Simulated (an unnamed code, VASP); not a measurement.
**One calculation of Cs2SnI6, two programs**

The input INCAR:

```
PREC = Accurate
ENCUT = 400
EDIFF = 1E-8
ISMEAR = -1
SIGMA = 0.02
LREAL = F
LASPH = T
NELM = 120
ALGO = Normal
ISIF = 2
LWAVE = F
LCHARG = F
GGA = PE
LEFG = T
NBANDS = 47
GGA_COMPAT = F
```

KPOINTS

```
regular mesh
0
Gamma
  5 5 5
```

POSCAR

```
Cs2SnI6
1.0
    0.0000000000      5.8150000000      5.8150000000
    5.8150000000      0.0000000000      5.8150000000
    5.8150000000      5.8150000000      0.0000000000
Cs Sn I
2 1 6
Direct
    0.2500000000      0.2500000000      0.2500000000
    0.7500000000      0.7500000000      0.7500000000
    0.0000000000      0.0000000000      0.0000000000
    0.7550000000      0.2450000000      0.2450000000
    0.2450000000      0.7550000000      0.2450000000
    0.2450000000      0.7550000000      0.7550000000
    0.7550000000      0.2450000000      0.7550000000
    0.2450000000      0.2450000000      0.7550000000
    0.7550000000      0.7550000000      0.2450000000
```

Input for the unnamed code:

```yaml
crystal:
  lattice:
    - [0.0, 5.815, 5.815]
    - [5.815, 0.0, 5.815]
    - [5.815, 5.815, 0.0]
  atoms:
    - { symbol: Cs, position: [0.25, 0.25, 0.25] }
    - { symbol: Cs, position: [0.75, 0.75, 0.75] }
    - { symbol: Sn, position: [0.0, 0.0, 0.0] }
    - { symbol: I, position: [0.755, 0.245, 0.245] }
    - { symbol: I, position: [0.245, 0.755, 0.245] }
    - { symbol: I, position: [0.245, 0.755, 0.755] }
    - { symbol: I, position: [0.755, 0.245, 0.755] }
    - { symbol: I, position: [0.245, 0.245, 0.755] }
    - { symbol: I, position: [0.755, 0.755, 0.245] }
kpoints:
  mp_grid: { grid: [5, 5, 5] }
scf:
  occupations: { method: fermi_dirac, width: 0.02 }
hamiltonian:
  xc: pbe
  pseudopotentials: { kind: paw }
output:
  forces: true
  stress: true
  populations: true
  efg:
    quadrupole_moments_barn: { Cs: -0.00343, Sn: -0.132, I: -0.68822 }
    contact_densities: true
```

Alike in both runs: task electric field gradients; functional PBE; k mesh 5 × 5 × 5; occupations fermi-dirac, width 0.02 eV; no spin polarisation.

|  | VASP | unnamed code |
| --- | --- | --- |
| version | VASP 6.6.1 | unnamed code |
| potentials or method | VASP PAW PBE potentials, release 64 (Cs_sv, Sn_d, I) | plane-wave PAW, scalar-relativistic |
| plane-wave cutoff (eV) | 400 | 420 |
| valence electrons in the cell | 74 | 134 |

VASP gave:

| Item | Value |
| --- | --- |
| pressure (GPa) | 1.6 |
| rms of the force components (eV/Å) | 0.147 |
| size of Vzz on the site where it differs most (V/Å²) | 548.6 |

Problem. What did the unnamed code give for the same quantities?

Solution. Pressure (GPa): 1.6; rms of the force components (eV/Å): 0.146; size of Vzz on the site where it differs most (V/Å²): 565.7.

Atom by atom the forces differ by 0.000 eV/Å (rms over components). With one functional, cell and mesh, what is left measures potentials, basis and numerics. VASP's potentials hold 74 valence electrons a cell and the unnamed code's 134, so a difference there can come from the potentials and not from the codes.

Neither program's run includes spin-orbit coupling.

Run times:

- unnamed code: 9.5 s of wall time on 4 threads of an Arm Neoverse V1, started by `dft run input.yaml --threads 4 --pin off --max-ram 8192MiB --backend cpu --events-out ev --progress --plain --runs-dir out`.

Each time is that of a single run on a shared host, so it is rough. A time includes anything else that the run computed. The unnamed code was a development build.
